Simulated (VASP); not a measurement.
Here is a VASP 6.6.1 calculation.

Contents of INCAR:

```
SYSTEM = MgSe
PREC     = Accurate       ! precision mode
ENCUT    = 520            ! plane-wave cutoff, eV
EDIFF    = 1E-8           ! SCF threshold, eV
ISMEAR   = -1             ! smearing method
SIGMA    = 0.01           ! smearing width, eV
LREAL    = .FALSE.        ! projectors in reciprocal space
LASPH    = .TRUE.         ! aspherical terms in the spheres
NELM     = 120            ! most SCF steps
ALGO     = Normal         ! electronic algorithm
ISIF     = 2              ! what is computed and relaxed
LWAVE    = .FALSE.        ! write WAVECAR
LCHARG   = .FALSE.        ! write CHGCAR
GGA      = PS             ! functional
LEFG     = .TRUE.       
NBANDS   = 16             ! bands
GGA_COMPAT= .FALSE.
```

KPOINTS

```
Automatic mesh
0
G
  7 7 4
  0 0 0
```

Contents of POSCAR:

```
MgSe
1.0
    4.1644133652      0.0000000000      0.0000000000
   -2.0822066826      3.6064877661      0.0000000000
    0.0000000000      0.0000000000      6.7245887279
Mg Se
2 2
Direct
    0.6666666667      0.3333333333      0.4983122400
    0.3333333333      0.6666666667      0.9983122400
    0.6666666667      0.3333333333      0.8766877600
    0.3333333333      0.6666666667      0.3766877600
```

Potentials or basis: VASP PAW PBE potentials, release 64 (Mg, Se).

Command:

```bash
$ cat potpaw_PBE.64/Mg/POTCAR potpaw_PBE.64/Se/POTCAR > POTCAR
$ mpirun -np 1 vasp_std > vasp.out
```

(1) Predict the band gap on the k mesh.

(2) Estimate the largest force.

Results:

(1) 2.69 eV, direct.

(2) 0.017 eV/Å.

Caveat: without QUAD_EFG the Cq values of the log hold for a quadrupole moment of 1 mb, not for the nuclei; the PAW data sets were made with another functional, which shifts forces and pressure a little.

The VASP run behind this (4 atoms in its input) needed 30 s of wall time on one MPI rank of Intel Xeon Platinum 8488C (Sapphire Rapids). The host was shared with other jobs, which can slow a run.
